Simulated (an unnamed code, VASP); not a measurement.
# One calculation of Ti2C5, two programs

```xyz
7
Lattice="3.7250 0.0000 0.0000 -1.8625 3.2260 0.0000 0.0000 0.0000 7.9597" Properties=species:S:1:pos:R:3 pbc="T T T"
Ti    1.8625    1.0753    6.2040
Ti    1.8625    1.0753    1.7557
C     0.0000    0.0000    1.6494
C     0.0000    0.0000    6.3104
C     0.0000    0.0000    3.9799
C     0.0000    0.0000    2.8108
C     0.0000    0.0000    5.1489
```

Alike in both runs: task relaxation of cell and atoms; functional PBE; k mesh 5 × 5 × 2; occupations gaussian, width 0.2 eV; no spin polarisation.

```csv
,VASP,unnamed code
version,VASP 6.6.1,unnamed code
potentials or method,"VASP PAW PBE potentials, release 64 (Ti_sv, C)","scalar-relativistic, plane waves, PAW"
plane-wave cutoff (eV),600,420
valence electrons in the cell,44,44
```

The unnamed code gave:

| Quantity | Value |
| --- | --- |
| relaxed volume (Å³/atom) | 13.00 |
| relaxed length of the cell vector where the two differ most in proportion (Å) | 3.273 |

Q: Estimate VASP's values.

A: Relaxed volume (Å³/atom): 14.10; relaxed length of the cell vector where the two differ most in proportion (Å): 3.476.

One of these differences is far larger than is usual between the two programs; its cause wasn't traced.

How long it took:

- unnamed code: 75 s of wall time on 1 thread of an Intel Xeon Platinum 8259CL (Skylake/Cascade Lake), started by `dft run input.yaml --threads 1 --pin off --max-ram 2560MiB --backend cpu --events-out ev --progress --plain --runs-dir out`.

Each run was timed once on a host shared with other jobs, which can slow it. The unnamed code's time covers its whole relaxation, of 16 steps. The unnamed code was a development build. These times show the scale of the cost.
